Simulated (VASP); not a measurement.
# LaAl3N2 (R-3m) in VASP: single point with PBE

Aim: the single point of LaAl3N2 with PBE.

Everything below comes from runs of VASP 6.6.1. Logs are shortened: lines on timing, memory, paths and dates and some standing lists are left out, and cuts for length are marked.

**1. The cell of the first run**

The structure is trigonal, space group R-3m (No. 166). Conventional cell: a = 4.913 Å, b = 4.913 Å, c = 13.284 Å, α = 90.00°, β = 90.00°, γ = 120.00°. Within 3.8 Å of La (site symmetry -3m) lie 6 N at 2.87 Å and 14 Al at 3.02 to 3.60 Å. Within 2.4 Å of Al (site symmetry -3m) lie 2 N at 1.80 Å. Within 2.4 Å of Al (site symmetry 3m) lie 1 N at 1.82 Å. N (site symmetry 3m) has 2 Al at 1.80 to 1.82 Å within 2.4 Å.

**2. Single point, PBE**

INCAR reads:

```
ALGO = Normal
EDIFF = 1E-6
ENCUT = 600
GGA = PE
GGA_COMPAT = F
ISIF = 2
ISMEAR = 0
LASPH = T
LCHARG = F
LMAXMIX = 6
LREAL = F
LWAVE = F
NBANDS = 42
NELM = 200
PREC = Accurate
SIGMA = 0.2
```

KPOINTS reads:

```
k-points
0
Gamma
  6 6 4
```

POSCAR reads:

```
LaAl3N2
1.0
   -2.4566263484      4.2550016507      0.0000000000
    2.4566263484     -1.4183338836     -4.4278879440
   -7.3698790453     -4.2550016507      0.0000000000
La Al N
2 6 4
Direct
    1.0000000000      1.0000000000      1.0000000000
    0.5000000000      0.0000000000      0.5000000000
    0.2500000000      0.5000000000      0.7500000000
    0.7500000000      0.5000000000      0.2500000000
    0.8409419440      0.6818838880      0.6136473147
    0.3409419440      0.6818838880      0.1136473147
    0.6590580560      0.3181161120      0.8863526853
    0.1590580560      0.3181161120      0.3863526853
    0.0462858135      0.0925716269      0.6820952712
    0.5462858135      0.0925716269      0.1820952712
    0.4537141865      0.9074283731      0.8179047288
    0.9537141865      0.9074283731      0.3179047288
```

Potentials or basis: VASP PAW PBE potentials, release 64 (La, Al, N).

Launch:

```
> cat potpaw_PBE.64/La/POTCAR potpaw_PBE.64/Al/POTCAR potpaw_PBE.64/N/POTCAR > POTCAR
> mpirun -np 1 vasp_std > vasp.out
```

OUTCAR:

```text
EDIFF = 1E-6
   ENCUT = 600
   GGA = PE
   ISIF = 2
   ISMEAR = 0
   LASPH = T
   LREAL = F
   NELM = 200
   PREC = Accurate

 ion  position               nearest neighbor table
   1  0.000  0.000  0.000-   6 3.02   7 3.02   8 3.17   5 3.17   6 3.17   7 3.17   7 3.17   6 3.17

   2  0.500  0.000  0.500-   5 3.02   8 3.02   7 3.17   6 3.17   8 3.17   5 3.17   8 3.17   5 3.17

   3  0.250  0.500  0.750-   9 1.80  11 1.80   5 2.95   7 2.95   5 2.95   7 2.95   8 2.95   6 2.95

   4  0.750  0.500  0.250-  10 1.80  12 1.80   6 2.95   8 2.95   6 2.95   8 2.95   5 2.95   7 2.95

   5  0.841  0.682  0.614-   9 1.82   3 2.95   3 2.95   4 2.95   2 3.02   1 3.17   2 3.17   2 3.17
                             7 3.26   8 3.26   8 3.26
   6  0.341  0.682  0.114-  10 1.82   4 2.95   4 2.95   3 2.95   1 3.02   2 3.17   1 3.17   1 3.17
                             8 3.26   7 3.26   7 3.26
   7  0.659  0.318  0.886-  11 1.82   3 2.95   3 2.95   4 2.95   1 3.02   2 3.17   1 3.17   1 3.17
                             5 3.26   6 3.26   6 3.26
   8  0.159  0.318  0.386-  12 1.82   4 2.95   4 2.95   3 2.95   2 3.02   1 3.17   2 3.17   2 3.17
                             6 3.26   5 3.26   5 3.26
   9  0.046  0.093  0.682-   3 1.80   5 1.82
  10  0.546  0.093  0.182-   4 1.80   6 1.82
  11  0.454  0.907  0.818-   3 1.80   7 1.82
  12  0.954  0.907  0.318-   4 1.80   8 1.82

  LATTYP: Found a base centered monoclinic cell.
 ALAT       =     9.2990026669
 B/A-ratio  =     0.5283634034
 C/A-ratio  =     0.9151522595
 COS(beta)  =    -0.3050507531

  Lattice vectors:

 A1 = (   0.0000000000,   2.8366677671,  -4.4278879440)
 A2 = (   2.4566263484,  -1.4183338836,  -4.4278879440)
 A3 = (  -7.3698790453,  -4.2550016507,   0.0000000000)

Analysis of symmetry for initial positions (statically):
=====================================================================
 Subroutine PRICEL returns following result:

  LATTYP: Found a trigonal (rhomboedric) cell.
 ALAT       =     5.2586001622
 COS(alpha) =     0.5635164249

  Lattice vectors:

 A1 = (   2.4566263484,  -1.4183338836,  -4.4278879440)
 A2 = (  -2.4566263484,  -1.4183338836,  -4.4278879440)
 A3 = (   0.0000000000,   2.8366677671,  -4.4278879440)
[... 148 lines left out ...]
   NFREE  =      0    steps in history (QN), initial steepest desc. (CG)
   ISIF   =      2    stress and relaxation
   ISYM   =      2    0-nonsym 1-usesym 2-fastsym
   POTIM  = 0.5000    time-step for ionic-motion
   TEBEG  =    0.0;   TEEND  =   0.0 temperature during run
   PSTRESS=    0.0 pullay stress
   NELECT =      60.0000    total number of electrons
   NUPDOWN=      -1.0000    fix difference up-down
   EMIN   =  10.00;   EMAX   =-10.00  energy-range for DOS
   EFERMI =   0.00;   METHOD = LEGACY
   ISMEAR =     0;   SIGMA  =   0.20  broadening in eV -4-tet -1-fermi 0-gaus
   EFERMI_NEDOS =   21; number of points for ismear=-14 and -15
   IALGO  =     38    algorithm
   IMIX   =      4    mixing-type and parameters
     AMIX     =   0.40;   BMIX     =  1.00
     AMIX_MAG =   1.60;   BMIX_MAG =  1.00
  volume/ion in A,a.u.               =      15.43       104.11
  Fermi-wavevector in a.u.,A,eV,Ry     =   1.124502  2.125000 17.204621  1.264504
  Thomas-Fermi vector in A             =   2.261174
   LORBIT       =      0    0 simple, 1 ext, 2 COOP (PROOUT), +10 PAW based schemes
   GGA     = PE    functional components
   LHFCALC =     F    Hartree Fock is set to
   AEXX    =    0.0000 exact exchange contribution
   IVDW    =     0    specifies the selected vdW correction
   LEPSILON=     F    determine dielectric tensor
   LRPA    =     F    only Hartree local field effects (RPA)
 non-spin polarized calculation
 Gauss-broadening in eV      SIGMA  =   0.20
  energy-cutoff  :      600.00
  volume of cell :      185.14
 maximum number of plane-waves:      6215
   NGX = 19   NGY = 21   NGZ = 33

 number of electron      59.9999999 magnetization

 Free energy of the ion-electron system (eV)
  ---------------------------------------------------
  ext. energy  EPLUGINS =         0.00000000
  ---------------------------------------------------
  free energy    TOTEN  =       -71.34680116 eV

  energy without entropy =      -71.32799161  energy(sigma->0) =      -71.33739639

 E-fermi :   8.1841     XC(G=0): -10.5515

 val. band max:        8.1750865084   @ k =  -0.0000   0.3333   0.5000
 cond. band min:       8.2052199665   @ k =  -0.0000  -0.3333   0.2500
 fundamental gap:      0.0301334581
 Fermi energy:         8.1840735082

 k-point     1 :       0.0000    0.0000    0.0000
  band No.  band energies     occupation
      1     -24.1429      2.00000
      2     -24.1326      2.00000
      3      -8.6571      2.00000
      4      -8.1857      2.00000
      5      -8.1786      2.00000
      6      -7.9494      2.00000
[... 1069 lines left out ...]
     41      10.6571      0.00000
     42      10.7869      0.00000

 [... further k-points ...]

------------------------ aborting loop because EDIFF is reached ----------------------------------------

  FORCE on cell =-STRESS in cart. coord.  units (eV):
  Direction    XX          YY          ZZ          XY          YZ          ZX
  --------------------------------------------------------------------------------------
  -------------------------------------------------------------------------------------
  Total       -0.1376571     -0.1198336     -0.1218914     -0.0154356     -0.0005189     -0.0008986
  in kB       -1.1912794     -1.0370355     -1.0548437     -0.1335792     -0.0044902     -0.0077768
  external PRESSURE =      -1.0943862 kB  Pullay stress =       0.0000000 kB

 VOLUME and BASIS-vectors are now :
 -----------------------------------------------------------------------------
  energy-cutoff  :      600.00
  volume of cell :      185.14
      direct lattice vectors                 reciprocal lattice vectors
    -2.456626348  4.255001651  0.000000000    -0.101765578  0.176263151 -0.112920653
     2.456626348 -1.418333884 -4.427887944     0.000000000  0.000000000 -0.225841307
    -7.369879045 -4.255001651  0.000000000    -0.101765578 -0.058754384 -0.037640218

 POSITION                                       TOTAL-FORCE (eV/Angst)
 -----------------------------------------------------------------------------------
      0.00000      0.00000      0.00000         0.000000      0.000000      0.000000
     -4.91325      0.00000      0.00000         0.000000      0.000000      0.000000
     -4.91325     -2.83667     -2.21394         0.000000      0.000000     -0.000000
     -2.45663      1.41833     -2.21394         0.000000      0.000000     -0.000000
     -4.91325     -0.00000     -3.01931         0.002530      0.001461      0.007697
     -0.00000     -0.00000     -3.01931         0.002530      0.001461      0.007697
     -7.36988     -1.41833     -1.40858        -0.002530     -0.001461     -0.007697
     -2.45663     -1.41833     -1.40858        -0.002530     -0.001461     -0.007697
     -4.91325     -2.83667     -0.40990        -0.002419     -0.001397     -0.005546
     -2.45663      1.41833     -0.40990        -0.002419     -0.001397     -0.005546
     -4.91325     -2.83667     -4.01799         0.002419      0.001397      0.005546
     -2.45663      1.41833     -4.01799         0.002419      0.001397      0.005546
 -----------------------------------------------------------------------------------
    total drift:                               -0.000000     -0.000000      0.000000

  FREE ENERGIE OF THE ION-ELECTRON SYSTEM (eV)
  ---------------------------------------------------
  free  energy   TOTEN  =       -71.3468011641 eV

  energy  without entropy=      -71.3279916073  energy(sigma->0) =      -71.33739639
```

OSZICAR:

```text
N       E                     dE             d eps       ncg     rms          rms(c)
DAV:   1     0.623166836617E+03    0.62317E+03   -0.23918E+04  3964   0.195E+03
DAV:   2     0.108179015803E+03   -0.51499E+03   -0.46329E+03  4550   0.350E+02
DAV:   3    -0.549659684060E+02   -0.16314E+03   -0.15491E+03  5394   0.183E+02
DAV:   4    -0.811126563229E+02   -0.26147E+02   -0.25535E+02  7096   0.896E+01
DAV:   5    -0.825364922363E+02   -0.14238E+01   -0.14152E+01  6928   0.219E+01    0.186E+01
DAV:   6    -0.712134935813E+02    0.11323E+02   -0.85213E+01  6048   0.376E+01    0.814E+00
DAV:   7    -0.714655469151E+02   -0.25205E+00   -0.10281E+01  7108   0.260E+01    0.515E+00
DAV:   8    -0.714282285411E+02    0.37318E-01   -0.25131E+00  6856   0.735E+00    0.195E+00
DAV:   9    -0.713471198940E+02    0.81109E-01   -0.77710E-01  6888   0.432E+00    0.601E-01
DAV:  10    -0.713463537603E+02    0.76613E-03   -0.12706E-01  6384   0.194E+00    0.229E-01
DAV:  11    -0.713480153910E+02   -0.16616E-02   -0.16572E-02  6848   0.809E-01    0.239E-01
DAV:  12    -0.713482279946E+02   -0.21260E-03   -0.33406E-02  5832   0.689E-01    0.236E-01
DAV:  13    -0.713466876718E+02    0.15403E-02   -0.11710E-02  6376   0.622E-01    0.681E-02
DAV:  14    -0.713467921877E+02   -0.10452E-03   -0.11073E-03  6184   0.206E-01    0.251E-02
DAV:  15    -0.713468019442E+02   -0.97565E-05   -0.13696E-04  7336   0.630E-02    0.125E-02
DAV:  16    -0.713468011641E+02    0.78007E-06   -0.66680E-06  5080   0.127E-02
   1 F= -.71346801E+02 E0= -.71337396E+02  d E =-.188096E-01
```

Wall time 15 min (1 thread of Oxide Virtual Turin-like, shared host); peak memory 0.58 GiB.

What came out:

```
Free energy            : -71.3468 eV
Pressure               : -0.1 GPa
Largest force          : 0.008 eV/Å
Band gap on the k mesh : zero (bands 30 and 31 overlap by 0.11 eV)
```

Forces on the atoms (eV/Å):
```
La   0.000  0.000  0.000
La   0.000  0.000  0.000
Al   0.000  0.000  0.000
Al   0.000  0.000  0.000
Al   0.003  0.001  0.008
Al   0.003  0.001  0.008
Al  -0.003 -0.001 -0.008
Al  -0.003 -0.001 -0.008
N   -0.002 -0.001 -0.006
N   -0.002 -0.001 -0.006
N    0.002  0.001  0.006
N    0.002  0.001  0.006
```

Caveat: spin-orbit coupling is left out, which moves the levels of the heavy elements.

The gap in the log of VASP goes by the Fermi energy; the results here count the filled bands.